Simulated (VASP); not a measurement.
Wanted: the native input for a VASP 6.6.1 run.

```
Task                   : single point
Functional             : revPBE
Potentials or basis    : VASP PAW PBE potentials, release 64 (Ni)
Cutoff                 : 520 eV
k mesh                 : 18 × 18 × 18
Occupations            : fermi-dirac, width 0.1 eV
Spin                   : no spin polarisation
Dipole correction      : no
Further INCAR settings : ALGO = Normal; EDIFF = 1e-06; NBANDS = 11
```

The structure of Ni lies in POSCAR:

```
Ni
1.0
   -1.3885146822      1.3885146822      1.3885146822
    1.3885146822     -1.3885146822      1.3885146822
    1.3885146822      1.3885146822     -1.3885146822
Ni
1
Direct
    0.0000000000      0.0000000000      0.0000000000
```

This cell differs from its parent crystal: volume scaled by 0.96.

These files were run (other wordings do the same):

INCAR

```
ALGO = Normal
EDIFF = 1E-6
ENCUT = 520
GGA = RE
ISIF = 2
ISMEAR = -1
LASPH = T
LCHARG = T
LELF = T
LREAL = F
LVHAR = T
LWAVE = F
NBANDS = 11
NELM = 80
PREC = Accurate
SIGMA = 0.1
```

KPOINTS

```
k-points
0
Gamma
  18 18 18
```

Potentials or basis: VASP PAW PBE potentials, release 64 (Ni).

Command:

```sh
$ cat potpaw_PBE.64/Ni/POTCAR > POTCAR
$ mpirun -np 1 vasp_std > vasp.out
```

It gave:

```json
{"Pressure": "8.2 GPa", "Band gap on the k mesh": "zero (band 5 reaches 9.91 eV, above the bottom of band 6 at 8.87 eV)"}
```

Caveat: the PAW data sets were made with another functional, which shifts forces and pressure a little; the run has no spin polarisation.

It took 28 s on 1 thread of Intel Xeon 8259CL, on a shared host, peak memory 0.14 GiB.
